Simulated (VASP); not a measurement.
# Mg (P-3m1) in VASP: notebook

The runs below take Mg through single point, relaxation of cell and atoms, with PBE.

Program: VASP 6.6.1. These are calculated values, not measurements. Logs are shortened: lines on timing, memory, paths and dates and some standing lists are left out, and cuts for length are marked.

## Step 1: The cell of the first run

Symmetry: P-3m1, No. 164, trigonal system. The conventional cell has a = 3.065 Å, b = 3.065 Å, c = 10.147 Å, α = 90.00°, β = 90.00°, γ = 120.00°. Mg (site symmetry 3m) has 9 Mg at 3.07 to 3.40 Å within 4.0 Å.

## Step 2: Single point, PBE (atoms taken out, then relaxed in part)

Input file INCAR:

```
SYSTEM = Mg
ALGO = Normal ; EDIFF = 1E-6
ENCUT = 600 ; GGA = PE
GGA_COMPAT = .False. ; ISIF = 2
ISMEAR = 0 ; LASPH = .True.
LCHARG = .True. ; LELF = .True.
LREAL = .False. ; LVHAR = .True.
LWAVE = .False. ; NBANDS = 9
NELM = 120 ; PREC = Accurate
SIGMA = 0.1
```

Input file KPOINTS:

```
k-points
0
Gamma
  6 6 2
  0 0 0
```

Input file POSCAR:

```
Mg
1.0
    3.0654294321      0.0000000000      0.0000000000
   -1.5327147160      2.6547397617      0.0000000000
    0.0000000000      0.0000000000     10.1471029457
Mg
2
Direct
    0.3333333333      0.6666666667      0.8570543588
    0.6666666667      0.3333333333      0.1429456412
```

Potentials or basis: VASP PAW PBE potentials, release 64 (Mg).

Command:

```console
cat potpaw_PBE.64/Mg/POTCAR > POTCAR
mpirun -np 1 vasp_std > vasp.out
```

OUTCAR:

```text
SYSTEM = Mg
   EDIFF = 1E-6
   ENCUT = 600
   GGA = PE
   ISIF = 2
   ISMEAR = 0
   LASPH = .True.
   LREAL = .False.
   NELM = 120
   PREC = Accurate

 ion  position               nearest neighbor table
   1  0.333  0.667  0.857-   2 3.40   2 3.40   2 3.40
   2  0.667  0.333  0.143-   1 3.40   1 3.40   1 3.40

  LATTYP: Found a hexagonal cell.
 ALAT       =     3.0654294321
 C/A-ratio  =     3.3101733935

  Lattice vectors:

 A1 = (   3.0654294321,   0.0000000000,   0.0000000000)
 A2 = (  -1.5327147160,   2.6547397617,   0.0000000000)
 A3 = (   0.0000000000,   0.0000000000,  10.1471029457)

Analysis of symmetry for initial positions (statically):
=====================================================================
 Subroutine PRICEL returns:
 Original cell was already a primitive cell.

 Routine SETGRP: Setting up the symmetry group for a
 hexagonal supercell.

 Subroutine GETGRP returns: Found 12 space group operations
 (whereof 12 operations were pure point group operations)
 out of a pool of 24 trial point group operations.

The static configuration has the point symmetry D_3d.

Analysis of symmetry for dynamics (positions and initial velocities):
=====================================================================
 Subroutine PRICEL returns:
 Original cell was already a primitive cell.

 Routine SETGRP: Setting up the symmetry group for a
 hexagonal supercell.

 Subroutine GETGRP returns: Found 12 space group operations
 (whereof 12 operations were pure point group operations)
 out of a pool of 24 trial point group operations.

The dynamic configuration has the point symmetry D_3d.

 Subroutine INISYM returns: Found 12 space group operations
 (whereof 12 operations are pure point group operations),
 and found     1 'primitive' translations

----------------------------------------------------------------------------------------

                                     Primitive cell

  volume of cell :      82.5763

  direct lattice vectors                    reciprocal lattice vectors
     3.065429432  0.000000000  0.000000000     0.326218568  0.188342378  0.000000000
    -1.532714716  2.654739762  0.000000000     0.000000000  0.376684756  0.000000000
     0.000000000  0.000000000 10.147102946     0.000000000  0.000000000  0.098550296

  length of vectors
     3.065429432  3.065429432 10.147102946     0.376684756  0.376684756  0.098550296

  position of ions in fractional coordinates (direct lattice)
[... 73 lines left out ...]
   NFREE  =      0    steps in history (QN), initial steepest desc. (CG)
   ISIF   =      2    stress and relaxation
   ISYM   =      2    0-nonsym 1-usesym 2-fastsym
   POTIM  = 0.5000    time-step for ionic-motion
   TEBEG  =    0.0;   TEEND  =   0.0 temperature during run
   PSTRESS=    0.0 pullay stress
   NELECT =       4.0000    total number of electrons
   NUPDOWN=      -1.0000    fix difference up-down
   EMIN   =  10.00;   EMAX   =-10.00  energy-range for DOS
   EFERMI =   0.00;   METHOD = LEGACY
   ISMEAR =     0;   SIGMA  =   0.10  broadening in eV -4-tet -1-fermi 0-gaus
   EFERMI_NEDOS =   21; number of points for ismear=-14 and -15
   IALGO  =     38    algorithm
   IMIX   =      4    mixing-type and parameters
     AMIX     =   0.40;   BMIX     =  1.00
     AMIX_MAG =   1.60;   BMIX_MAG =  1.00
  volume/ion in A,a.u.               =      41.29       278.63
  Fermi-wavevector in a.u.,A,eV,Ry     =   0.596774  1.127739  4.845564  0.356139
  Thomas-Fermi vector in A             =   1.647247
   LORBIT       =      0    0 simple, 1 ext, 2 COOP (PROOUT), +10 PAW based schemes
   GGA     = PE    functional components
   LHFCALC =     F    Hartree Fock is set to
   AEXX    =    0.0000 exact exchange contribution
   IVDW    =     0    specifies the selected vdW correction
   LEPSILON=     F    determine dielectric tensor
   LRPA    =     F    only Hartree local field effects (RPA)
 non-spin polarized calculation
 Gauss-broadening in eV      SIGMA  =   0.10
  energy-cutoff  :      600.00
  volume of cell :       82.58
 maximum number of plane-waves:      2796
   NGX = 13   NGY = 13   NGZ = 41

 number of electron       4.0000000 magnetization

 Free energy of the ion-electron system (eV)
  ---------------------------------------------------
  ext. energy  EPLUGINS =         0.00000000
  ---------------------------------------------------
  free energy    TOTEN  =        -2.38326760 eV

  energy without entropy =       -2.36828657  energy(sigma->0) =       -2.37577708

 E-fermi :  -0.2920     XC(G=0):  -5.9524

 val. band max:       -0.3318928246   @ k =   0.3333   0.1667   0.0000
 cond. band min:       0.3497623525   @ k =   0.3333   0.3333   0.0000
 fundamental gap:      0.6816551770
 Fermi energy:        -0.2919816633

 k-point     1 :       0.0000    0.0000    0.0000
  band No.  band energies     occupation
      1      -6.2416      2.00000
      2      -4.2524      2.00000
      3      -1.1971      2.00000
      4       2.3282      0.00000
      5       3.3408      0.00000
      6       9.0942      0.00000
      7       9.3914      0.00000
      8      12.7695      0.00000
      9      12.7763      0.00000
[... 145 lines left out ...]
 k-point    14 :       0.3333    0.3333    0.5000
  band No.  band energies     occupation
      1       0.3520      0.00000
      2       0.5684      0.00000
      3       0.5684      0.00000
      4       2.0132      0.00000
      5       3.3085      0.00000
      6       3.3085      0.00000
      7       5.5877      0.00000
      8       5.5877      0.00000
      9       5.8950      0.00000

------------------------ aborting loop because EDIFF is reached ----------------------------------------

  FORCE on cell =-STRESS in cart. coord.  units (eV):
  Direction    XX          YY          ZZ          XY          YZ          ZX
  --------------------------------------------------------------------------------------
  -------------------------------------------------------------------------------------
  Total       -0.0864556     -0.0864556     -0.0327612     -0.0000000      0.0000000      0.0000000
  in kB       -1.6774460     -1.6774460     -0.6356447     -0.0000000      0.0000000      0.0000000
  external PRESSURE =      -1.3301789 kB  Pullay stress =       0.0000000 kB

 VOLUME and BASIS-vectors are now :
 -----------------------------------------------------------------------------
  energy-cutoff  :      600.00
  volume of cell :       82.58
      direct lattice vectors                 reciprocal lattice vectors
     3.065429432  0.000000000  0.000000000     0.326218568  0.188342378  0.000000000
    -1.532714716  2.654739762  0.000000000     0.000000000  0.376684756  0.000000000
     0.000000000  0.000000000 10.147102946     0.000000000  0.000000000  0.098550296

 POSITION                                       TOTAL-FORCE (eV/Angst)
 -----------------------------------------------------------------------------------
     -0.00000      1.76983      8.69662        -0.000000      0.000000      0.010640
      1.53271      0.88491      1.45048         0.000000     -0.000000     -0.010640
 -----------------------------------------------------------------------------------
    total drift:                               -0.000000      0.000000     -0.000000

  FREE ENERGIE OF THE ION-ELECTRON SYSTEM (eV)
  ---------------------------------------------------
  free  energy   TOTEN  =        -2.3832675961 eV

  energy  without entropy=       -2.3682865682  energy(sigma->0) =       -2.37577708
```

Wall time 23 s (1 thread of Intel Xeon 8259CL, shared host); peak memory 0.17 GiB.

Results:

```
Free energy            : -2.3833 eV
Pressure               : -0.1 GPa
Largest force          : 0.011 eV/Å
Band gap on the k mesh : zero (bands 2 and 3 overlap by 1.77 eV)
```

Forces on the atoms (eV/Å):
```
Mg   0.000  0.000  0.011
Mg   0.000  0.000 -0.011
```

Stress tensor (GPa, compression positive):
```
-0.17  0.00  0.00
 0.00 -0.17  0.00
 0.00  0.00 -0.06
```

Caveat: the k points lie up to 0.39 Å⁻¹ apart, too coarse for converged energies and pressures of a metal; the cell differs from its parent crystal (atoms taken out, then relaxed in part).

## Step 3: Single point, PBE (atoms taken out)

Input file INCAR:

```
PREC     = Accurate       # precision mode
ENCUT    = 600            # plane-wave cutoff, eV
EDIFF    = 1E-6           # SCF threshold, eV
ISMEAR   = 0              # smearing method
SIGMA    = 0.1            # smearing width, eV
LREAL    = F              # projectors in reciprocal space
LASPH    = T              # aspherical terms in the spheres
NELM     = 120            # most SCF steps
ALGO     = Normal         # electronic algorithm
ISIF     = 2              # what is computed and relaxed
LWAVE    = F              # write WAVECAR
LCHARG   = T              # write CHGCAR
GGA      = PE             # functional
LELF     = T              # ELF
LVHAR    = T            
NBANDS   = 9              # bands
GGA_COMPAT= F
```

Input file KPOINTS:

```
regular mesh
0
Gamma
  6 6 2
```

Input file POSCAR:

```
Mg
1.0
    3.1314733749      0.0000000000      0.0000000000
   -1.5657366874      2.7119354939      0.0000000000
    0.0000000000      0.0000000000     10.1380617857
Mg
2
Direct
    0.3333333333      0.6666666667      0.8673938125
    0.6666666667      0.3333333333      0.1326061875
```

Potentials or basis: VASP PAW PBE potentials, release 64 (Mg).

Command:

```console
cat potpaw_PBE.64/Mg/POTCAR > POTCAR
mpirun -np 1 vasp_std > vasp.out
```

Run time: 29 s. Hardware: 1 thread of Intel Xeon 8259CL, shared host; peak memory 0.2 GiB.

Results (log left out):

* Free energy: -2.3336 eV
* Pressure: -0.6 GPa
* Largest force: 0.295 eV/Å
* Band gap on the k mesh: zero (bands 2 and 3 overlap by 1.16 eV)

Forces on the atoms (eV/Å):
```
Mg   0.000  0.000 -0.295
Mg   0.000  0.000  0.295
```

Stress tensor (GPa, compression positive):
```
-1.58  0.00  0.00
 0.00 -1.58  0.00
 0.00  0.00  1.46
```

Levels at points of the mesh, in eV from the Fermi level:
```csv
k point,band 1,band 2,band 3,band 4,band 5
"(0.00, 0.00, 0.00)",-6.16,-3.77,-0.78,2.89,3.72
"(0.50, 0.00, 0.00)",-1.29,-1.15,1.06,1.47,3.99
"(0.00, 0.00, 0.50)",-6.16,-3.79,-0.63,1.97,6.09
"(0.50, 0.00, 0.50)",-1.29,-1.15,1.05,1.45,4.11
```

Caveat: the k points lie up to 0.39 Å⁻¹ apart, too coarse for converged energies and pressures of a metal; the cell differs from its parent crystal (atoms taken out).

## Step 4: Relaxation of cell and atoms, PBE (atoms taken out)

Input file INCAR:

```
PREC     = Accurate       # precision mode
ENCUT    = 600            # plane-wave cutoff, eV
EDIFF    = 1E-7           # SCF threshold, eV
ISMEAR   = 0              # smearing method
SIGMA    = 0.1            # smearing width, eV
LREAL    = False          # projectors in reciprocal space
LASPH    = True           # aspherical terms in the spheres
NELM     = 120            # most SCF steps
ALGO     = Normal         # electronic algorithm
ISIF     = 3              # what is computed and relaxed
LWAVE    = False          # write WAVECAR
LCHARG   = False          # write CHGCAR
GGA      = PE             # functional
IBRION   = 2              # ionic algorithm
NSW      = 90             # ionic steps
EDIFFG   = -0.0325        # ionic threshold
GGA_COMPAT= False        
NELMIN   = 4
```

Input file KPOINTS:

```
Automatic mesh
0
Gamma
  6 6 2
```

POSCAR is that of step 3.

Command:

```console
cat potpaw_PBE.64/Mg/POTCAR > POTCAR
mpirun -np 1 vasp_std > vasp.out
```

It took 72 s on 1 thread of Intel Xeon 8259CL, shared host; peak memory 0.2 GiB.

Results (log left out):

| Property | Result |
| --- | --- |
| Free energy | -2.3833 eV |
| Relaxed cell | a = 3.062 Å, b = 3.062 Å, c = 10.618 Å, α = 90.00°, β = 90.00°, γ = 120.00° |
| Space group after relaxing (to 0.1 Å) | P-3m1 (No. 164) |
| Energy gained by relaxing | 24.9 meV/atom |
| Ionic steps | 5 |
| Pressure after relaxing | -0.1 GPa |
| Largest force after relaxing | 0.005 eV/Å |
| Band gap on the k mesh | zero (bands 2 and 3 overlap by 1.73 eV) |

Forces in eV/Å, atoms in the order of the input:
```
Mg   0.000  0.000 -0.005
Mg   0.000  0.000  0.005
```

Stress tensor (GPa, compression positive):
```
-0.09  0.00  0.00
 0.00 -0.09  0.00
 0.00  0.00  0.02
```

Step by step:
```csv
step,energy change (eV),largest force (eV/Å),pressure (GPa),volume (Å³)
1,0.0000,0.2953,-0.57,86.10
2,-0.0395,0.1695,0.12,84.16
3,-0.0437,0.1173,0.47,83.35
4,-0.0484,0.0578,0.20,84.79
5,-0.0498,0.0049,-0.05,86.21
```

Final structure:
```xyz
2
Lattice="3.0619 0.0000 0.0000 -1.5310 2.6517 0.0000 0.0000 0.0000 10.6179" Properties=species:S:1:pos:R:3 pbc="T T T"
Mg    0.0000    1.7678    9.1741
Mg    1.5310    0.8839    1.4438
```

Levels at points of the mesh, in eV from the Fermi level:
```tsv
k point	band 1	band 2	band 3	band 4	band 5	band 6
(0.00, 0.00, 0.00)	-5.98	-3.97	-0.88	2.49	3.52	8.73
(0.50, 0.00, 0.00)	-0.94	-0.72	1.07	1.55	4.13	4.24
(0.00, 0.00, 0.50)	-5.98	-3.98	-0.78	1.81	5.52	5.60
(0.50, 0.00, 0.50)	-0.94	-0.72	1.07	1.54	4.22	4.32
```

Caveat: the k points lie up to 0.39 Å⁻¹ apart in the final cell, too coarse for converged energies and pressures of a metal; the cell differs from its parent crystal (atoms taken out); the relaxation moved the vacuum too, so the length across it says nothing of the material.

## Step 5: Summary

```csv
task,cell,gap on the mesh (eV),pressure (GPa),largest force (eV/Å)
single point,"a = 3.065, b = 3.065, c = 10.147 Å, angles 90.0, 90.0, 120.0°, 2 atoms, atoms taken out, then relaxed in part",none,-0.1,0.01
single point,"a = 3.131, b = 3.131, c = 10.138 Å, angles 90.0, 90.0, 120.0°, 2 atoms, atoms taken out",none,-0.6,0.30
relaxation of cell and atoms,"relaxed from a = 3.131, b = 3.131, c = 10.138 Å, angles 90.0, 90.0, 120.0°, 2 atoms, atoms taken out",none,-0.1,-
```

Alike in all rows: level PBE; potentials or basis VASP PAW PBE potentials, release 64 (Mg); no spin polarisation; k mesh 6 × 6 × 2; cutoff (eV) 600; smearing gaussian 0.1 eV.

Caveats: all runs use coarse meshes; the relaxation moved the vacuum too, so the length across it says nothing of the material (at least some runs).

Absolute energies hang on the potentials; compare differences alone.

The gap in the log of VASP goes by the Fermi energy; the results here count the filled bands.